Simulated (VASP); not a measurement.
Set up this calculation in VASP 6.6.1, as the native input.

```yaml
Task: single point
Functional: PBEsol
Dispersion: D3(BJ)
Potentials_or_basis: VASP PAW PBE potentials, release 64 (Se, W_sv, Te)
Cutoff: 400 eV
k_mesh: 12 × 12 × 1
Occupations: gaussian, width 0.04 eV
Spin: no spin polarisation
Dipole_correction: yes
Further_INCAR_settings: ALGO = Normal; EDIFF = 1e-06; NBANDS = 20; NELMDL = -8
```

The structure of TeWSe lies in POSCAR:

```
TeWSe
1.0
    3.3499583702      0.0000000000      0.0000000000
   -1.6749791851      2.9011490502      0.0000000000
    0.0000000000      0.0000000000     21.6800000000
Se W Te
1 1 1
Direct
    0.6666666667      0.3333333333      0.3445810147
    0.3333333333      0.6666666667      0.4196070236
    0.6666666667      0.3333333333      0.5063670133
```

One way to write it, as run:

INCAR

```
ALGO     = Normal         # electronic algorithm
DIPOL    = 0.5 0.5 0.424
EDIFF    = 1E-6           # SCF threshold, eV
ENCUT    = 400            # plane-wave cutoff, eV
GGA      = PS             # functional
GGA_COMPAT= F            
IDIPOL   = 3            
ISIF     = 2              # what is computed and relaxed
ISMEAR   = 0              # smearing method
IVDW     = 12             # dispersion correction
LASPH    = T              # aspherical terms in the spheres
LCHARG   = T              # write CHGCAR
LDIPOL   = T            
LELF     = T              # ELF
LREAL    = F              # projectors in reciprocal space
LVACPOTAV= T            
LVHAR    = T            
LWAVE    = F              # write WAVECAR
NBANDS   = 20             # bands
NELM     = 120            # most SCF steps
NELMDL   = -8           
PREC     = Accurate       # precision mode
SIGMA    = 0.04           # smearing width, eV
```

KPOINTS

```
k-points
0
Gamma
  12 12 1
```

Potentials or basis: VASP PAW PBE potentials, release 64 (Se, W_sv, Te).

The run is started by

```console
$ cat potpaw_PBE.64/Se/POTCAR potpaw_PBE.64/W_sv/POTCAR potpaw_PBE.64/Te/POTCAR > POTCAR
$ mpirun -np 1 vasp_std > vasp.out
```

Results of the run:

```json
{
  "Largest force": "0.066 eV/Å",
  "Band gap on the k mesh": "1.50 eV (least direct gap 1.62 eV)",
  "Dispersion energy per atom": "-0.326 eV"
}
```

Caveat: the PAW data sets were made with another functional, which shifts forces and pressure a little; spin-orbit coupling is left out, which moves the levels of the heavy elements.

Run time: 89 s on 1 thread of Intel(R) Xeon(R) Platinum 8488C (Sapphire Rapids), on a shared host, peak memory 0.3 GiB.
